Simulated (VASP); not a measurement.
Set up this calculation in VASP 6.6.1, as the native input.

| Property | Result |
| --- | --- |
| Task | single point |
| Functional | PBE |
| Potentials or basis | VASP PAW PBE potentials, release 64 (Sn_d, Sb, Te) |
| Cutoff | 500 eV |
| k mesh | 3 × 3 × 3 |
| Occupations | gaussian, width 0.2 eV |
| Spin | no spin polarisation |
| Dipole correction | no |
| Further INCAR settings | ALGO = Normal; EDIFF = 1e-06; NBANDS = 36 |

The structure of Sn2Sb3Te2 lies in POSCAR:

```
Sn2Sb3Te2
1.0
    6.5406493757      0.0000000030      0.0000000000
   -3.2703246905      5.6643685151      0.0000000000
    0.0000000000      0.0000000000      5.6641717262
Sn Sb Te
2 3 2
Direct
    0.0000000000      0.0000000000      0.0000000000
    0.0000000000      0.0000000000      0.5000000000
    0.5466022379      0.0000000000      0.5000000000
    0.0000000000      0.5466022379      0.5000000000
    0.4533977621      0.4533977621      0.5000000000
    0.3333333333      0.6666666667      0.0000000000
    0.6666666667      0.3333333333      0.0000000000
```

The cell was generated, and may not be a known phase.

One way to write it, as run:

INCAR

```
SYSTEM = Sn2Sb3Te2
PREC = Accurate
ENCUT = 500
EDIFF = 1E-6
ISMEAR = 0
SIGMA = 0.2
LREAL = .False.
LASPH = .True.
NELM = 120
ALGO = Normal
ISIF = 2
LWAVE = .False.
LCHARG = .False.
GGA = PE
NBANDS = 36
GGA_COMPAT = .False.
```

KPOINTS

```
regular mesh
0
Gamma
  3 3 3
  0 0 0
```

Potentials or basis: VASP PAW PBE potentials, release 64 (Sn_d, Sb, Te).

Command:

```bash
$ cat potpaw_PBE.64/Sn_d/POTCAR potpaw_PBE.64/Sb/POTCAR potpaw_PBE.64/Te/POTCAR > POTCAR
$ mpirun -np 1 vasp_std > vasp.out
```

It gave:

```
Pressure               : -0.2 GPa
Largest force          : 0.013 eV/Å
Band gap on the k mesh : zero (an odd number of electrons rules out a gap without spin polarisation)
```

Caveat: the k points lie up to 0.37 Å⁻¹ apart, too coarse for converged energies and pressures of a metal; spin-orbit coupling is left out, which moves the levels of the heavy elements; an odd number of electrons without spin polarisation forces a metal; a magnetic or distorted state may lie lower.

Wall time 61 s on 1 thread of Intel Xeon 8481C, on a shared host, peak memory 0.31 GiB.
